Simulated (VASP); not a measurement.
# InSb (F-43m) in VASP: vibrations by perturbation theory with LDA

Aim: the vibrations by perturbation theory of InSb with LDA.

Program: VASP 6.6.1. These are calculated values, not measurements. Logs are shortened: lines on timing, memory, paths and dates and some standing lists are left out, and cuts for length are marked.

### Step 1. The cell of the first run

It takes space group F-43m (No. 216, cubic). The conventional cell has a = 6.367 Å, b = 6.367 Å, c = 6.367 Å, α = 90.00°, β = 90.00°, γ = 90.00°. Within 3.6 Å of In (site symmetry -43m) lie 4 Sb at 2.76 Å. Sb (site symmetry -43m) has 4 In at 2.76 Å within 3.6 Å.

### Step 2. Vibrations by perturbation theory, LDA

The input, INCAR:

```
SYSTEM = InSb
PREC = Accurate ; ENCUT = 520
EDIFF = 1E-8 ; ISMEAR = -1
SIGMA = 0.15 ; LREAL = .FALSE.
LASPH = .TRUE. ; NELM = 100
ALGO = Normal ; ISIF = 2
LWAVE = .FALSE. ; LCHARG = .FALSE.
NBANDS = 16 ; IBRION = 8
NSW = 1
```

The input, KPOINTS:

```
regular mesh
0
G
  12 12 12
  0 0 0
```

The input, POSCAR:

```
InSb
1.0
    0.0000000000      3.1836313747      3.1836313747
    3.1836313747      0.0000000000      3.1836313747
    3.1836313747      3.1836313747      0.0000000000
In Sb
1 1
Direct
    0.0000000000      0.0000000000      0.0000000000
    0.7500000000      0.7500000000      0.7500000000
```

Potentials or basis: VASP PAW LDA potentials, release 64 (In_d, Sb).

Started as:

```
$ cat potpaw_LDA.64/In_d/POTCAR potpaw_LDA.64/Sb/POTCAR > POTCAR
$ mpirun -np 1 vasp_std > vasp.out
```

OUTCAR:

```text
SYSTEM = InSb
   PREC = Accurate
   ENCUT = 520
   EDIFF = 1E-8
   ISMEAR = -1
   LREAL = .FALSE.
   LASPH = .TRUE.
   NELM = 100
   ISIF = 2
   IBRION = 8
   NSW = 1

 ion  position               nearest neighbor table
   1  0.000  0.000  0.000-   2 2.76   2 2.76   2 2.76   2 2.76
   2  0.750  0.750  0.750-   1 2.76   1 2.76   1 2.76   1 2.76

  LATTYP: Found a face centered cubic cell.
 ALAT       =     6.3672627494

  Lattice vectors:

 A1 = (   0.0000000000,   3.1836313747,   3.1836313747)
 A2 = (   3.1836313747,   0.0000000000,   3.1836313747)
 A3 = (   3.1836313747,   3.1836313747,   0.0000000000)

Analysis of symmetry for initial positions (statically):
=====================================================================
 Subroutine PRICEL returns:
 Original cell was already a primitive cell.

 Routine SETGRP: Setting up the symmetry group for a
 face centered cubic supercell.

 Subroutine GETGRP returns: Found 24 space group operations
 (whereof 24 operations were pure point group operations)
 out of a pool of 48 trial point group operations.

The static configuration has the point symmetry T_d .

Analysis of symmetry for dynamics (positions and initial velocities):
=====================================================================
 Subroutine PRICEL returns:
 Original cell was already a primitive cell.

 Routine SETGRP: Setting up the symmetry group for a
 face centered cubic supercell.

 Subroutine GETGRP returns: Found 24 space group operations
 (whereof 24 operations were pure point group operations)
 out of a pool of 48 trial point group operations.

The dynamic configuration has the point symmetry T_d .

 Subroutine INISYM returns: Found 24 space group operations
 (whereof 24 operations are pure point group operations),
 and found     1 'primitive' translations

----------------------------------------------------------------------------------------

[... 616 lines left out ...]

 VOLUME and BASIS-vectors are now :
 -----------------------------------------------------------------------------
  energy-cutoff  :      520.00
  volume of cell :       64.54
      direct lattice vectors                 reciprocal lattice vectors
     0.000000000  3.183631375  3.183631375    -0.157053359  0.157053359  0.157053359
     3.183631375  0.000000000  3.183631375     0.157053359 -0.157053359  0.157053359
     3.183631375  3.183631375  0.000000000     0.157053359  0.157053359 -0.157053359

 POSITION                                       TOTAL-FORCE (eV/Angst)
 -----------------------------------------------------------------------------------
      0.00000      0.00000      0.00000         0.000000      0.000000      0.000000
      4.77545      4.77545      4.77545        -0.000000     -0.000000     -0.000000
 -----------------------------------------------------------------------------------
    total drift:                                0.000000      0.000000      0.000000

  FREE ENERGIE OF THE ION-ELECTRON SYSTEM (eV)
  ---------------------------------------------------
  free  energy   TOTEN  =        -8.2010534944 eV

  energy  without entropy=       -8.1957712944  energy(sigma->0) =       -8.19841239

[... ionic steps 2 to 3 ...]

--------------------------------------- Ionic step        4  -------------------------------------------

------------------------ aborting loop because EDIFF is reached ----------------------------------------

[... ionic steps 5 to 6 ...]

--------------------------------------- Ionic step        7  -------------------------------------------

 Free energy of the ion-electron system (eV)
  ---------------------------------------------------
  ---------------------------------------------------
  free energy    TOTEN  =        -0.02788241 eV

  energy without entropy =       -0.02788241

------------------------ aborting loop because EDIFF is reached ----------------------------------------

 INTERNAL STRAIN TENSOR  FOR ION    2  DIRECTION 1   (eV/Angst):
 -----------------------------------------------------------------------------
    -0.00316  0.00000  0.00000
     0.00000  0.00304  8.91110
     0.00000  8.91110  0.00304

 INTERNAL STRAIN TENSOR FOR ION    2 for displacements in x,y,z  (eV/Angst):
          X           Y           Z          XY          YZ          ZX
  --------------------------------------------------------------------------------
  x     0.00000    -0.00000     0.00000     0.00000     8.91110     0.00000
  y    -0.00000     0.00000     0.00000     0.00000     0.00000     8.91110
  z    -0.00000     0.00000     0.00000     8.91110     0.00000     0.00000

 SECOND DERIVATIVES (NOT SYMMETRIZED)
 ------------------------------------
               1X          1Y          1Z          2X          2Y          2Z
  1X    -7.743880    0.000000    0.000000    7.743880    0.000000    0.000000
  1Y     0.000000   -7.743880    0.000000    0.000000    7.743880    0.000000
  1Z     0.000000    0.000000   -7.743880    0.000000    0.000000    7.743880
  2X     7.704931    0.000000    0.000000   -7.704931    0.000000    0.000000
  2Y     0.000000    7.704931    0.000000    0.000000   -7.704931    0.000000
  2Z     0.000000    0.000000    7.704931    0.000000    0.000000   -7.704931

 Eigenvectors and eigenvalues of the dynamical matrix
 ----------------------------------------------------

   1 f  =    5.652443 THz    35.515349 2PiTHz  188.545216 cm-1    23.376617 meV
             X         Y         Z           dx          dy          dz
      0.000000  0.000000  0.000000     0.000000    0.718266    0.000000
      4.775447  4.775447  4.775447     0.000000   -0.695769    0.000000
[... 21 lines left out ...]
   6 f/i=    0.007122 THz     0.044748 2PiTHz    0.237558 cm-1     0.029453 meV
             X         Y         Z           dx          dy          dz
      0.000000  0.000000  0.000000     0.000000    0.000000   -0.695769
      4.775447  4.775447  4.775447     0.000000    0.000000   -0.718266

--------------------------------------------------------------------------------------------------------

 ELASTIC MODULI CONTR FROM IONIC RELAXATION (kBar)
 Direction    XX          YY          ZZ          XY          YZ          ZX
 --------------------------------------------------------------------------------
 XX          -0.0000      0.0000      0.0000      0.0000     -0.0000      0.0000
 YY           0.0000     -0.0000      0.0000     -0.0000      0.0000     -0.0000
 ZZ           0.0000      0.0000     -0.0000     -0.0000     -0.0000     -0.0000
 XY           0.0000     -0.0000     -0.0000   -256.7243     -0.0000      0.0000
 YZ          -0.0000      0.0000     -0.0000     -0.0000   -256.7243     -0.0000
 ZX           0.0000     -0.0000     -0.0000      0.0000     -0.0000   -256.7243
 --------------------------------------------------------------------------------
```

OSZICAR:

```text
N       E                     dE             d eps       ncg     rms          rms(c)
DAV:   1     0.114542608867E+03    0.11454E+03   -0.78968E+03  2304   0.114E+03
DAV:   2    -0.850867927062E+00   -0.11539E+03   -0.11173E+03  2584   0.287E+02
DAV:   3    -0.815369273661E+01   -0.73028E+01   -0.72785E+01  2904   0.741E+01
DAV:   4    -0.836054185165E+01   -0.20685E+00   -0.20681E+00  2920   0.142E+01
[... 42 lines left out ...]
RMM:   8    -0.278822059921E-01    0.15984E-06   -0.36538E-08 17845   0.804E-04    0.328E-04
RMM:   9    -0.278824513405E-01   -0.24535E-06   -0.97843E-09 19218   0.374E-04    0.456E-05
RMM:  10    -0.278824147967E-01    0.36544E-07    0.73696E-09 18126   0.130E-04    0.321E-05
RMM:  11    -0.278824115235E-01    0.32732E-08    0.22838E-09 18953   0.591E-05    0.104E-05
 Linear response finished
```

stdout:

```text
POSCAR found type information on POSCAR InSb
 POSCAR found :  2 types and       2 ions
 scaLAPACK will be used
 LDA part: xc-table for (Slater(with rela. corr.)+CA(PZ))
 , standard interpolation
 POSCAR, INCAR and KPOINTS ok, starting setup
 FFT: planning ... GRIDC
 FFT: planning ... GRID_SOFT
 FFT: planning ... GRID
 WAVECAR not read
 entering main loop
 Linear response reoptimize wavefunctions to high precision
 Linear response DOF=           2
 Linear response progress:
 first order change of Fermi-energy  -0.49630E-05
 force on displaced ion       1 direction 1 :  -7.744   0.000   0.000
 Linear response progress:
 first order change of Fermi-energy   0.16711E-03
 force on displaced ion       2 direction 1 :  -7.705   0.000   0.000
 Linear response finished
```

Wall time 13 min (1 thread of Intel Xeon 8481C, shared host); peak memory 0.71 GiB.

Results:

```yaml
Highest_phonon_frequency_at_Γ_LO-TO_splitting_left_out: 189 cm⁻¹
```

Phonon frequencies in cm⁻¹ (negative: imaginary):
| q point | frequencies |
| --- | --- |
| (0.000, 0.000, 0.000) | 0 0 0 189 189 189 |

Caveat: the cell stands under pressure or tension, which shifts response properties; spin-orbit coupling is left out, which moves the levels of the heavy elements.
